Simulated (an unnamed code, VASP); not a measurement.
Ca in VASP and in the unnamed code

INCAR

```
SYSTEM = Ca
PREC = Accurate ; ENCUT = 520
EDIFF = 1E-6 ; ISMEAR = 0
SIGMA = 0.1 ; LREAL = .False.
LASPH = .True. ; NELM = 60
ALGO = Normal ; ISIF = 2
LWAVE = .False. ; LCHARG = .False.
GGA = CA ; NBANDS = 11
```

KPOINTS

```
regular mesh
0
Gamma
  14 14 14
  0 0 0
```

Contents of POSCAR:

```
Ca
1.0
    0.0000000000      2.6418441732      2.6418441732
    2.6418441732      0.0000000000      2.6418441732
    2.6418441732      2.6418441732      0.0000000000
Ca
1
Direct
    0.0000000000      0.0000000000      0.0000000000
```

Input for the unnamed code:

```yaml
crystal:
  lattice:
    - [0.0, 2.6418441732, 2.6418441732]
    - [2.6418441732, 0.0, 2.6418441732]
    - [2.6418441732, 2.6418441732, 0.0]
  atoms:
    - { symbol: Ca, position: [0.0, 0.0, 0.0] }
basis:
  ecutwfc: 420
kpoints:
  mp_grid: { grid: [14, 14, 14] }
hamiltonian:
  xc: lda
  pseudopotentials: { kind: paw, paw: { folder: soft_1 } }
scf:
  occupations: { method: gaussian, width: 0.1 }
output:
  forces: true
  stress: true
  eigenvalues: true
```

Alike in both runs: task single point; functional LDA; k mesh 14 × 14 × 14; occupations gaussian, width 0.1 eV; no spin polarisation.

|  | VASP | unnamed code |
| --- | --- | --- |
| version | VASP 6.6.1 | unnamed code |
| potentials or method | VASP PAW LDA potentials, release 64 (Ca_sv), cutoff 520 eV | scalar-relativistic, plane waves, PAW |
| valence electrons in the cell | 10 | 10 |

|  | VASP | unnamed code | unnamed code less VASP |
| --- | --- | --- | --- |
| gap on the k mesh at the Fermi level (eV) | none | none | - |
| pressure (GPa) | 0.6 | 0.6 | 0.00 |

LDA's correlation is that of Perdew and Zunger in VASP and of Perdew and Wang (1992) in the unnamed code. A gap of «none» marks a metal or a gap that the smearing closes.

Run times:

- unnamed code: 0.67 s of wall time on 4 threads of an Arm Neoverse V2, started by `dft run input.yaml --threads 4 --pin off --max-ram 10240MiB --backend cpu --events-out ev --progress --plain --runs-dir out`.

Each time is that of a single run on a host shared with other jobs, which can slow it. A run may also have computed things that aren't shown. The unnamed code was a development build.
